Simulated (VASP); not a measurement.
The system is Cu3Ru.

```
Cu Ru
1.0
     0.00000    3.01316    3.01316
     3.01316    0.00000    3.01316
     3.01316    3.01316    0.00000
Cu Ru
3 1
Direct
  0.75000 0.75000 0.75000
  0.25000 0.25000 0.25000
  0.00000 0.00000 0.00000
  0.50000 0.50000 0.50000
```

The cell was generated, and may not be a known phase.

- Program: VASP 6.6.1
- Task: relaxation of cell and atoms
- Functional: PBE
- Potentials or basis: VASP PAW PBE potentials, release 64 (Cu, Ru_pv)
- Cutoff: 600 eV
- k mesh: 6 × 6 × 6
- Occupations: gaussian, width 0.1 eV
- Spin: no spin polarisation

At the start: pressure -10.5 GPa; volume 13.68 Å³/atom.

How do energy, volume and symmetry change on relaxing?

Over 3 steps the energy falls by 35.0 meV/atom and the volume is 12.69 Å³/atom (-7.2 %); space group Fm-3m (No. 225, to 0.1 Å) before and after.

Step by step:
| step | energy change (eV) | largest force (eV/Å) | pressure (GPa) | volume (Å³) |
| --- | --- | --- | --- | --- |
| 1 | 0.0000 | 0.0000 | -10.47 | 54.71 |
| 2 | -0.0493 | 0.0000 | 11.02 | 47.94 |
| 3 | -0.1402 | 0.0000 | -0.09 | 50.76 |

Final structure:
```yaml
crystal:
  lattice:
    - [0.00000, 2.93885, 2.93885]
    - [2.93885, 0.00000, 2.93885]
    - [2.93885, 2.93885, 0.00000]
  atoms:
    - { symbol: Cu, position: [0.75000, 0.75000, 0.75000] }
    - { symbol: Cu, position: [0.25000, 0.25000, 0.25000] }
    - { symbol: Cu, position: [0.00000, 0.00000, 0.00000] }
    - { symbol: Ru, position: [0.50000, 0.50000, 0.50000] }
```

Time and hardware: the PBE cell relaxation behind this (4 atoms in its input) took 1.7 min of wall time on one MPI rank of Intel Xeon (Emerald Rapids). Launch command: `mpirun -np 1 vasp_std > vasp.out`. The host was shared with other jobs, which can slow a run.
